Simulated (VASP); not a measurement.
Wanted: the native input for a VASP 6.6.1 run.

* Task: single point
* Functional: LDA
* Potentials or basis: VASP PAW LDA potentials, release 64 (Si, W_sv)
* Cutoff: 520 eV
* k mesh: 11 × 11 × 14
* Occupations: fermi-dirac, width 0.05 eV
* Spin: no spin polarisation
* Dipole correction: no
* Further INCAR settings: ALGO = Normal; EDIFF = 1e-07; NBANDS = 18

The structure of Si2W lies in POSCAR:

```
Si2W
1.0
   -1.5782700000      1.6176700000      3.9400000000
    1.6176700000     -1.5782700000      3.9400000000
    1.5943300000      1.5943300000     -3.9239400000
Si W
2 1
Direct
    0.3330000000      0.3330000000      0.0000000000
    0.6670000000      0.6670000000      0.0000000000
    0.0000000000      0.0000000000      0.0000000000
```

This cell differs from its parent crystal: equal xy, yz and zx shear strains of +1 %.

One way to write it, as run:

INCAR

```
PREC = Accurate
ENCUT = 520
EDIFF = 1E-7
ISMEAR = -1
SIGMA = 0.05
LREAL = F
LASPH = T
NELM = 100
ALGO = Normal
ISIF = 2
LWAVE = F
LCHARG = T
GGA = CA
LELF = T
LVHAR = T
NBANDS = 18
```

KPOINTS

```
regular mesh
0
Gamma
  11 11 14
```

Potentials or basis: VASP PAW LDA potentials, release 64 (Si, W_sv).

Command:

```sh
$ cat potpaw_LDA.64/Si/POTCAR potpaw_LDA.64/W_sv/POTCAR > POTCAR
$ mpirun -np 1 vasp_std > vasp.out
```

It gave:

- Pressure: -6.5 GPa
- Largest force: 0.317 eV/Å
- Band gap on the k mesh: zero (bands 11 and 12 overlap by 1.23 eV)

Caveat: the cell differs from its parent crystal (equal xy, yz and zx shear strains of +1 %); the cell stands under tension; spin-orbit coupling is left out, which moves the levels of the heavy elements.

Run time: 13 min on 1 thread of AMD EPYC 7R43 64-Core Processor (Zen 3) (shared host), peak memory 0.39 GiB.
